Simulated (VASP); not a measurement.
# AlCo in VASP: a series of runs

Runs on AlCo. Level: PBEsol. Tasks: single point.

Everything below comes from runs of VASP 6.6.1. Logs are shortened: lines on timing, memory, paths and dates and some standing lists are left out, and cuts for length are marked.

## 1. The cell of the first run

The cell holds a wire or tube with vacuum around it, 16 atoms: a = 13.600 Å, b = 13.300 Å, c = 4.749 Å, α = 90.00°, β = 90.00°, γ = 90.00°.

## 2. Single point, PBEsol

INCAR reads:

```
SYSTEM = AlCo
ALGO = Normal ; EDIFF = 1E-6
ENCUT = 520 ; GGA = PS
ISIF = 2 ; ISMEAR = 0
LASPH = .True. ; LCHARG = .False.
LREAL = Auto ; LWAVE = .False.
NBANDS = 62 ; NELM = 80
PREC = Accurate ; SIGMA = 0.05
```

KPOINTS reads:

```
k-points
0
Gamma
  1 1 11
  0 0 0
```

POSCAR reads:

```
AlCo
1.0
   13.6000000000      0.0000000000      0.0000000000
    0.0000000000     13.3000000000      0.0000000000
    0.0000000000      0.0000000000      4.7486501699
Al Co
8 8
Direct
    0.3335650847      0.3540424667     -0.0093511426
    0.3335650847      0.6459575333     -0.0093511426
    0.5800222922      0.5000000000     -0.0203780774
    0.5000000000      0.3321118413      0.3333333333
    0.5000000000      0.6678881587      0.3333333333
    0.4199777078      0.5000000000      0.6870447440
    0.6664349153      0.3540424667      0.6760178093
    0.6664349153      0.6459575333      0.6760178093
    0.4103183474      0.5000000000      0.1930247011
    0.3447050728      0.3632012547      0.4906943860
    0.3447050728      0.6367987453      0.4906943860
    0.6552949272      0.3632012547      0.1759722807
    0.6552949272      0.6367987453      0.1759722807
    0.5896816526      0.5000000000      0.4736419656
    0.5000000000      0.3507456953      0.8333333333
    0.5000000000      0.6492543047      0.8333333333
```

Potentials or basis: VASP PAW PBE potentials, release 64 (Al, Co).

Started as:

```bash
$ cat potpaw_PBE.64/Al/POTCAR potpaw_PBE.64/Co/POTCAR > POTCAR
$ mpirun -np 1 vasp_std > vasp.out
```

OUTCAR:

```text
SYSTEM = AlCo
   EDIFF = 1E-6
   ENCUT = 520
   GGA = PS
   ISIF = 2
   ISMEAR = 0
   LASPH = .True.
   LREAL = Auto
   NELM = 80
   PREC = Accurate

 ion  position               nearest neighbor table
   1  0.334  0.354  0.991-  10 2.38  10 2.38  15 2.38   9 2.40   6 2.69   4 2.80
   2  0.334  0.646  0.991-  11 2.38  11 2.38  16 2.38   9 2.40   6 2.69   5 2.80
   3  0.580  0.500  0.980-  12 2.29  13 2.29  14 2.35  15 2.37  16 2.37  14 2.41   9 2.52   6 2.58
                             8 2.69   7 2.69   4 3.00   5 3.00
   4  0.500  0.332  0.333-  12 2.28  10 2.28  15 2.39  15 2.39   9 2.63  14 2.63   1 2.80   7 2.80
                             3 3.00   6 3.00
   5  0.500  0.668  0.333-  13 2.28  11 2.28  16 2.39  16 2.39   9 2.63  14 2.63   2 2.80   8 2.80
                             3 3.00   6 3.00
   6  0.420  0.500  0.687-  10 2.29  11 2.29   9 2.35  15 2.37  16 2.37   9 2.41  14 2.52   3 2.58
                             2 2.69   1 2.69   4 3.00   5 3.00
   7  0.666  0.354  0.676-  12 2.38  12 2.38  15 2.38  14 2.40   3 2.69   4 2.80
   8  0.666  0.646  0.676-  13 2.38  13 2.38  16 2.38  14 2.40   3 2.69   5 2.80
   9  0.410  0.500  0.193-   6 2.35   2 2.40   1 2.40   6 2.41  11 2.47  10 2.47   3 2.52   4 2.63
                             5 2.63  14 2.78  16 2.89  15 2.89
  10  0.345  0.363  0.491-   4 2.28   6 2.29   1 2.38   1 2.38   9 2.47  15 2.67
  11  0.345  0.637  0.491-   5 2.28   6 2.29   2 2.38   2 2.38   9 2.47  16 2.67
  12  0.655  0.363  0.176-   4 2.28   3 2.29   7 2.38   7 2.38  14 2.47  15 2.67
  13  0.655  0.637  0.176-   5 2.28   3 2.29   8 2.38   8 2.38  14 2.47  16 2.67
  14  0.590  0.500  0.474-   3 2.35   7 2.40   8 2.40   3 2.41  12 2.47  13 2.47   6 2.52   5 2.63
                             4 2.63   9 2.78  15 2.89  16 2.89
  15  0.500  0.351  0.833-   6 2.37   3 2.37   7 2.38   1 2.38   4 2.39   4 2.39  10 2.67  12 2.67
                            14 2.89   9 2.89
  16  0.500  0.649  0.833-   6 2.37   3 2.37   8 2.38   2 2.38   5 2.39   5 2.39  11 2.67  13 2.67
                            14 2.89   9 2.89

  LATTYP: Found a simple orthorhombic cell.
 ALAT       =     4.7486501699
 B/A-ratio  =     2.8007959155
 C/A-ratio  =     2.8639717632

  Lattice vectors:

 A1 = (   0.0000000000,   0.0000000000,  -4.7486501699)
 A2 = (   0.0000000000,  13.3000000000,   0.0000000000)
 A3 = (  13.6000000000,   0.0000000000,   0.0000000000)

Analysis of symmetry for initial positions (statically):
=====================================================================
 Subroutine PRICEL returns:
 Original cell was already a primitive cell.

 Routine SETGRP: Setting up the symmetry group for a
 simple orthorhombic supercell.

 Subroutine GETGRP returns: Found  4 space group operations
 (whereof  2 operations were pure point group operations)
 out of a pool of  8 trial point group operations.

The static configuration has the point symmetry C_1h.
 The point group associated with its full space group is C_2h.

Analysis of symmetry for dynamics (positions and initial velocities):
=====================================================================
 Subroutine PRICEL returns:
 Original cell was already a primitive cell.

 Routine SETGRP: Setting up the symmetry group for a
 simple orthorhombic supercell.

 Subroutine GETGRP returns: Found  4 space group operations
 (whereof  2 operations were pure point group operations)
 out of a pool of  8 trial point group operations.

The dynamic configuration has the point symmetry C_1h.
 The point group associated with its full space group is C_2h.

 Subroutine INISYM returns: Found  4 space group operations
 (whereof  2 operations are pure point group operations),
 and found     1 'primitive' translations

----------------------------------------------------------------------------------------

                                     Primitive cell

  volume of cell :     858.9358

  direct lattice vectors                    reciprocal lattice vectors
    13.600000000  0.000000000  0.000000000     0.073529412  0.000000000  0.000000000
     0.000000000 13.300000000  0.000000000     0.000000000  0.075187970  0.000000000
     0.000000000  0.000000000  4.748650170     0.000000000  0.000000000  0.210586159

  length of vectors
    13.600000000 13.300000000  4.748650170     0.073529412  0.075187970  0.210586159

  position of ions in fractional coordinates (direct lattice)
     0.333565085  0.354042467  0.990648857
     0.333565085  0.645957533  0.990648857
     0.580022292  0.500000000  0.979621923
     0.500000000  0.332111841  0.333333333
     0.500000000  0.667888159  0.333333333
     0.419977708  0.500000000  0.687044744
[... 8 lines left out ...]
     0.500000000  0.350745695  0.833333333
     0.500000000  0.649254305  0.833333333

  ion indices of the primitive-cell ions
   primitive index   ion index
                 1           1
                 2           2
                 3           3
                 4           4
                 5           5
                 6           6
[... 8 lines left out ...]
                15          15
                16          16

----------------------------------------------------------------------------------------

 KPOINTS: k-points

Automatic generation of k-mesh.
 Grid dimensions read from file:
 generate k-points for:    1    1   11

 Generating k-lattice:

  Cartesian coordinates                     Fractional coordinates (reciprocal lattice)
     0.073529412  0.000000000  0.000000000     1.000000000  0.000000000  0.000000000
     0.000000000  0.075187970  0.000000000     0.000000000  1.000000000  0.000000000
     0.000000000  0.000000000  0.019144196     0.000000000  0.000000000  0.090909091

  Length of vectors
     0.073529412  0.075187970  0.019144196

  Shift w.r.t. Gamma in fractional coordinates (k-lattice)
     0.000000000  0.000000000  0.000000000

 Subroutine IBZKPT returns following result:
 ===========================================

 Found      6 irreducible k-points:

 Following reciprocal coordinates:
            Coordinates               Weight
  0.000000  0.000000  0.000000      1.000000
  0.000000  0.000000  0.090909      2.000000
  0.000000  0.000000  0.181818      2.000000
  0.000000  0.000000  0.272727      2.000000
  0.000000  0.000000  0.363636      2.000000
  0.000000  0.000000  0.454545      2.000000
   k-points           NKPTS =      6   k-points in BZ     NKDIM =      6   number of bands    NBANDS=     62
   number of dos      NEDOS =    301   number of ions     NIONS =     16
   total plane-waves  NPLWV = 388800
   dimension x,y,z NGX =   108 NGY =  100 NGZ =   36
   dimension x,y,z NGXF=   216 NGYF=  200 NGZF=   72
   ions per type =               8   8
   NGX,Y,Z   is equivalent  to a cutoff of  13.20, 12.50, 12.60 a.u.
   NGXF,Y,Z  is equivalent  to a cutoff of  26.40, 25.00, 25.21 a.u.
 SYSTEM =  AlCo
   PREC   = accura    normal or accurate (medium, high low for compatibility)
   ISTART =      0    job   : 0-new  1-cont  2-samecut
   ICHARG =      2    charge: 1-file 2-atom 10-const
   ISPIN  =      1    spin polarized calculation?
   LNONCOLLINEAR =      F non collinear calculations
   LSORBIT =      F    spin-orbit coupling
   LASPH  =      T    aspherical Exc in radial PAW
   ENCUT  =  520.0 eV  38.22 Ry    6.18 a.u.  25.29 24.73  8.83*2*pi/ulx,y,z
   NELM   =     80;   NELMIN=  2; NELMDL= -5     # of ELM steps
   EDIFF  = 0.1E-05   stopping-criterion for ELM
   LREAL  =      T    real-space projection
   EDIFFG = 0.1E-04   stopping-criterion for IOM
   NSW    =      0    number of steps for IOM
   IBRION =     -1    ionic relax: 0-MD 1-quasi-New 2-CG
   NFREE  =      0    steps in history (QN), initial steepest desc. (CG)
   ISIF   =      2    stress and relaxation
   ISYM   =      2    0-nonsym 1-usesym 2-fastsym
   POTIM  = 0.5000    time-step for ionic-motion
   TEBEG  =    0.0;   TEEND  =   0.0 temperature during run
   PSTRESS=    0.0 pullay stress
   NELECT =      96.0000    total number of electrons
   NUPDOWN=      -1.0000    fix difference up-down
   EMIN   =  10.00;   EMAX   =-10.00  energy-range for DOS
   EFERMI =   0.00;   METHOD = LEGACY
   ISMEAR =     0;   SIGMA  =   0.05  broadening in eV -4-tet -1-fermi 0-gaus
   EFERMI_NEDOS =   21; number of points for ismear=-14 and -15
   IALGO  =     38    algorithm
   IMIX   =      4    mixing-type and parameters
     AMIX     =   0.40;   BMIX     =  1.00
     AMIX_MAG =   1.60;   BMIX_MAG =  1.00
  volume/ion in A,a.u.               =      53.68       362.27
  Fermi-wavevector in a.u.,A,eV,Ry     =   0.788579  1.490198  8.460868  0.621856
  Thomas-Fermi vector in A             =   1.893548
   LORBIT       =      0    0 simple, 1 ext, 2 COOP (PROOUT), +10 PAW based schemes
   GGA     = PS    functional components
   LHFCALC =     F    Hartree Fock is set to
   AEXX    =    0.0000 exact exchange contribution
   IVDW    =     0    specifies the selected vdW correction
   LEPSILON=     F    determine dielectric tensor
   LRPA    =     F    only Hartree local field effects (RPA)
 non-spin polarized calculation
 Gauss-broadening in eV      SIGMA  =   0.05
  energy-cutoff  :      520.00
  volume of cell :      858.94
 maximum number of plane-waves:     23182
 NGX is ok and might be reduce to   108
   NGX = 51   NGY = 49   NGZ = 17

 number of electron      96.0000004 magnetization

 Free energy of the ion-electron system (eV)
  ---------------------------------------------------
  ext. energy  EPLUGINS =         0.00000000
  ---------------------------------------------------
  free energy    TOTEN  =       -84.41445720 eV

  energy without entropy =      -84.39612914  energy(sigma->0) =      -84.40529317

 E-fermi :  -1.2125     XC(G=0):  -4.1732

 val. band max:       -1.2314682986   @ k =   0.0000   0.0000   0.3636
 cond. band min:      -1.2095304470   @ k =   0.0000   0.0000   0.2727
 fundamental gap:      0.0219378517
 Fermi energy:        -1.2125057622

 k-point     1 :       0.0000    0.0000    0.0000
  band No.  band energies     occupation
      1     -10.5823      2.00000
      2      -8.7099      2.00000
      3      -8.4164      2.00000
      4      -6.9066      2.00000
      5      -6.5191      2.00000
      6      -5.8864      2.00000
[... 367 lines left out ...]
     59       1.0843      0.00000
     60       1.2369      0.00000
 [bands above 60 left out]

------------------------ aborting loop because EDIFF is reached ----------------------------------------

  FORCE on cell =-STRESS in cart. coord.  units (eV):
  Direction    XX          YY          ZZ          XY          YZ          ZX
  --------------------------------------------------------------------------------------
  -------------------------------------------------------------------------------------
  Total        0.1751903      0.1659036      0.2088804      0.0000000      0.0000000      0.0459455
  in kB        0.3267833      0.3094608      0.3896257      0.0000000      0.0000000      0.0857024
  external PRESSURE =       0.3419566 kB  Pullay stress =       0.0000000 kB

 VOLUME and BASIS-vectors are now :
 -----------------------------------------------------------------------------
  energy-cutoff  :      520.00
  volume of cell :      858.94
      direct lattice vectors                 reciprocal lattice vectors
    13.600000000  0.000000000  0.000000000     0.073529412  0.000000000  0.000000000
     0.000000000 13.300000000  0.000000000     0.000000000  0.075187970  0.000000000
     0.000000000  0.000000000  4.748650170     0.000000000  0.000000000  0.210586159

 POSITION                                       TOTAL-FORCE (eV/Angst)
 -----------------------------------------------------------------------------------
      4.53649      4.70876      4.70424         0.000804      0.005684      0.006542
      4.53649      8.59124      4.70424         0.000804     -0.005684      0.006542
      7.88830      6.65000      4.65188        -0.006505      0.000000      0.022900
      6.80000      4.41709      1.58288         0.000000      0.007699      0.000000
      6.80000      8.88291      1.58288         0.000000     -0.007699      0.000000
      5.71170      6.65000      3.26254         0.006505      0.000000     -0.022900
[... 8 lines left out ...]
      6.80000      4.66492      3.95721         0.000000     -0.021084      0.000000
      6.80000      8.63508      3.95721         0.000000      0.021084      0.000000
 -----------------------------------------------------------------------------------
    total drift:                               -0.000000     -0.000000     -0.000000

  FREE ENERGIE OF THE ION-ELECTRON SYSTEM (eV)
  ---------------------------------------------------
  free  energy   TOTEN  =       -84.4144572026 eV

  energy  without entropy=      -84.3961291424  energy(sigma->0) =      -84.40529317
```

It took 7.1 min on 1 thread of Intel Xeon 6975P-C (Granite Rapids), shared host; peak memory 0.82 GiB.

What came out:

| Property | Result |
| --- | --- |
| Free energy | -84.4145 eV |
| Largest force | 0.037 eV/Å |
| Band gap on the k mesh | zero (bands 48 and 49 overlap by 0.12 eV) |

Forces in eV/Å, atoms in the order of the input:
```
Al   0.001  0.006  0.007
Al   0.001 -0.006  0.007
Al  -0.007  0.000  0.023
Al   0.000  0.008  0.000
Al   0.000 -0.008  0.000
Al   0.007  0.000 -0.023
Al  -0.001  0.006 -0.007
Al  -0.001 -0.006 -0.007
Co   0.004  0.000  0.005
Co  -0.028 -0.025 -0.002
Co  -0.028  0.025 -0.002
Co   0.028 -0.025  0.002
Co   0.028  0.025  0.002
Co  -0.004  0.000 -0.005
Co   0.000 -0.021  0.000
Co   0.000  0.021  0.000
```

Levels at points of the mesh, in eV from the Fermi level:
| k point | band 46 | band 47 | band 48 | band 49 | band 50 | band 51 |
| --- | --- | --- | --- | --- | --- | --- |
| (0.00, 0.00, 0.00) | -0.21 | -0.15 | -0.10 | -0.06 | 0.24 | 0.33 |

Caveat: the PAW data sets were made with another functional, which shifts forces and pressure a little; the run has no spin polarisation. Spin polarisation is off, so any magnetic state and its effect on volume and gap are missing.

## 3. Single point, PBEsol

This run uses another cell than the first one.

INCAR reads:

```
SYSTEM = AlCo
PREC = Accurate ; ENCUT = 520
EDIFF = 1E-7 ; ISMEAR = 0
SIGMA = 0.05 ; LREAL = Auto
LASPH = .True. ; NELM = 100
ALGO = Normal ; ISIF = 2
LWAVE = .False. ; LCHARG = .True.
GGA = PS ; LELF = .True.
LVHAR = .True. ; NBANDS = 62
```

KPOINTS reads:

```
Automatic mesh
0
Gamma
  1 1 11
  0 0 0
```

POSCAR reads:

```
AlCo
1.0
   13.6000000000      0.0000000000      0.0000000000
    0.0000000000     13.3000000000      0.0000000000
    0.0000000000      0.0000000000      4.8888615574
Al Co
8 8
Direct
    0.3305418059      0.3499346336      0.0000000000
    0.3305418059      0.6500653664      0.0000000000
    0.5847290970      0.5000000000      0.0000000000
    0.5000000000      0.3499346336      0.3333333333
    0.5000000000      0.6500653664      0.3333333333
    0.4152709030      0.5000000000      0.6666666667
    0.6694581941      0.3499346336      0.6666666667
    0.6694581941      0.6500653664      0.6666666667
    0.4152709030      0.5000000000      0.1666666667
    0.3305418059      0.3499346336      0.5000000000
    0.3305418059      0.6500653664      0.5000000000
    0.6694581941      0.3499346336      0.1666666667
    0.6694581941      0.6500653664      0.1666666667
    0.5847290970      0.5000000000      0.5000000000
    0.5000000000      0.3499346336      0.8333333333
    0.5000000000      0.6500653664      0.8333333333
```

Potentials or basis: VASP PAW PBE potentials, release 64 (Al, Co).

Started as:

```bash
$ cat potpaw_PBE.64/Al/POTCAR potpaw_PBE.64/Co/POTCAR > POTCAR
$ mpirun -np 1 vasp_std > vasp.out
```

Run time: 9.1 min. Hardware: 1 thread of Intel Xeon 6975P-C (Granite Rapids), shared host; peak memory 0.83 GiB.

It converged, with:

```yaml
Free_energy: -83.0815 eV
Largest_force: 1.582 eV/Å
Band_gap_on_the_k_mesh: zero (bands 48 and 49 overlap by 0.12 eV)
```

Forces on the atoms (eV/Å):
```
Al   0.428  0.217 -0.023
Al   0.428 -0.217 -0.023
Al   0.553  0.000  0.096
Al   0.000 -0.574  0.000
Al   0.000  0.574  0.000
Al  -0.553  0.000 -0.096
Al  -0.428  0.217  0.023
Al  -0.428 -0.217  0.023
Co  -0.830  0.000  0.354
Co   1.382  0.768 -0.056
Co   1.382 -0.768 -0.056
Co  -1.382  0.768  0.056
Co  -1.382 -0.768  0.056
Co   0.830  0.000 -0.354
Co   0.000  0.517  0.000
Co   0.000 -0.517  0.000
```

Levels at points of the mesh, in eV from the Fermi level:
```
           k point  band 46  band 47  band 48  band 49  band 50  band 51
(0.00, 0.00, 0.00)    -0.10    -0.10    -0.09    -0.07     0.13     0.25
```

Caveat: the PAW data sets were made with another functional, which shifts forces and pressure a little; the run has no spin polarisation. Spin polarisation is off, so any magnetic state and its effect on volume and gap are missing.
